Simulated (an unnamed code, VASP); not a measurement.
HfN in VASP and in the unnamed code

INCAR

```
SYSTEM = HfN
  ALGO = Normal
  EDIFF = 1E-7
  ENCUT = 520
  GGA = CA
  ISIF = 2
  ISMEAR = 0
  LASPH = .TRUE.
  LCHARG = .FALSE.
  LREAL = .FALSE.
  LWAVE = .FALSE.
  NBANDS = 14
  NELM = 100
  PREC = Accurate
  SIGMA = 0.15
```

Contents of KPOINTS:

```
k-points
0
G
  16 16 16
  0 0 0
```

The input POSCAR:

```
HfN
1.0
    0.0000000000      2.3013956250      2.4548220000
    2.6082483750      0.0000000000      2.4548220000
    2.6082483750      2.3013956250      0.0000000000
Hf N
1 1
Direct
    0.0000000000      0.0000000000      0.0000000000
    0.7500000000      0.7500000000      0.7500000000
```

Input for the unnamed code:

```yaml
crystal:
  lattice:
    - [0.0, 2.301395625, 2.454822]
    - [2.608248375, 0.0, 2.454822]
    - [2.608248375, 2.301395625, 0.0]
  atoms:
    - { symbol: Hf, position: [0.0, 0.0, 0.0] }
    - { symbol: "N", position: [0.75, 0.75, 0.75] }
basis:
  ecutwfc: 420
kpoints:
  mp_grid: { grid: [16, 16, 16] }
hamiltonian:
  xc: lda
scf:
  occupations: { method: gaussian, width: 0.15 }
output:
  forces: true
  stress: true
  eigenvalues: true
```

Change from the starting cell: strain +0.0625 x Voigt [1, -1, 0, 0, 0, 0], atoms carried along.

Alike in both runs: task single point; functional LDA; k mesh 16 × 16 × 16; occupations gaussian, width 0.15 eV; no spin polarisation.

```csv
,VASP,unnamed code
version,VASP 6.6.1,unnamed code
potentials or method,"VASP PAW LDA potentials, release 64 (Hf_pv, N)","scalar-relativistic, plane waves, PAW"
plane-wave cutoff (eV),520,420
valence electrons in the cell,15,31
```

|  | VASP | unnamed code | unnamed code less VASP |
| --- | --- | --- | --- |
| gap on the k mesh at the Fermi level (eV) | none | none | - |
| pressure (GPa) | -9.9 | -9.5 | +0.37 |
| traceless stress, the component that is largest in VASP (GPa) | -10.01 | -10.04 | -0.026 |

LDA's correlation is that of Perdew and Zunger in VASP and of Perdew and Wang (1992) in the unnamed code. A gap of «none» marks a metal or a gap that the smearing closes. VASP's potentials hold 15 valence electrons a cell and the unnamed code's 31, so a difference there can come from the potentials and not from the codes.

Neither program's run includes spin-orbit coupling.

Cost of the runs:

|  | VASP | unnamed code |
| --- | --- | --- |
| wall time | not given | 43 s |
| run on | 1 core | 1 thread |
| processor | Intel Xeon Platinum 8375C (Ice Lake) | Intel Xeon at 2.7 GHz |
| launch command | `mpirun -np 1 vasp_std > vasp.out` | `dft run input.yaml --threads 1 --pin off --max-ram 2560MiB --backend cpu --events-out ev --progress --plain --runs-dir out` |

Each time is that of a single run on a host shared with other jobs, which can slow it. A run may also have computed things that aren't shown. The unnamed code was a development build. These times show the scale of the cost.
